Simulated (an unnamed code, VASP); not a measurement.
# One calculation of B3As4, two programs

```
B As
1.0
     9.08092    0.00000    0.00000
    -4.54046    7.86431    0.00000
     0.00000    0.00000    3.33184
B As
6 8
Direct
  0.81853 0.22172 0.75000
  0.77828 0.59681 0.75000
  0.40319 0.18147 0.75000
  0.59681 0.81853 0.25000
  0.18147 0.77828 0.25000
  0.22172 0.40319 0.25000
  0.96506 0.33080 0.25000
  0.66920 0.63426 0.25000
  0.36574 0.03494 0.25000
  0.66667 0.33333 0.75000
  0.63426 0.96506 0.75000
  0.03494 0.66920 0.75000
  0.33080 0.36574 0.75000
  0.33333 0.66667 0.25000
```

Alike in both runs: functional PBE; k mesh 6 × 6 × 10; occupations gaussian, width 0.1 eV; no spin polarisation.

The unnamed code relaxed the structure, and its values are those at the end. VASP's run is a single point on that final structure, the one shown.

|  | VASP | unnamed code |
| --- | --- | --- |
| version | VASP 6.6.1 | unnamed code |
| potentials or method | VASP PAW PBE potentials, release 64 (B, As) | scalar-relativistic, plane waves, PAW |
| plane-wave cutoff (eV) | 500 | 420 |
| valence electrons in the cell | 58 | 138 |

```tsv
	VASP	unnamed code	unnamed code less VASP
gap on the k mesh at the Fermi level (eV)	none	none	-
pressure (GPa)	0.4	0.0	-0.41
rms of the force components (eV/Å)	0.011	0.000	-0.0109
```

A gap of «none» marks a metal or a gap that the smearing closes. VASP's potentials hold 58 valence electrons a cell and the unnamed code's 138, so a difference there can come from the potentials and not from the codes.

How long it took:

|  | unnamed code | VASP |
| --- | --- | --- |
| wall time | 8.2 min | not given |
| run on | 1 thread | 1 core |
| processor | Arm Neoverse V1 | virtual AMD Turin |
| launch command | `dft run input.yaml --threads 1 --pin off --max-ram 2560MiB --backend cpu --events-out ev --progress --plain --runs-dir out` | `mpirun -np 1 vasp_std > vasp.out` |

Each run was timed once on a host shared with other jobs, which can slow it. The unnamed code's time covers its whole relaxation, of 7 steps. The unnamed code was a development build.
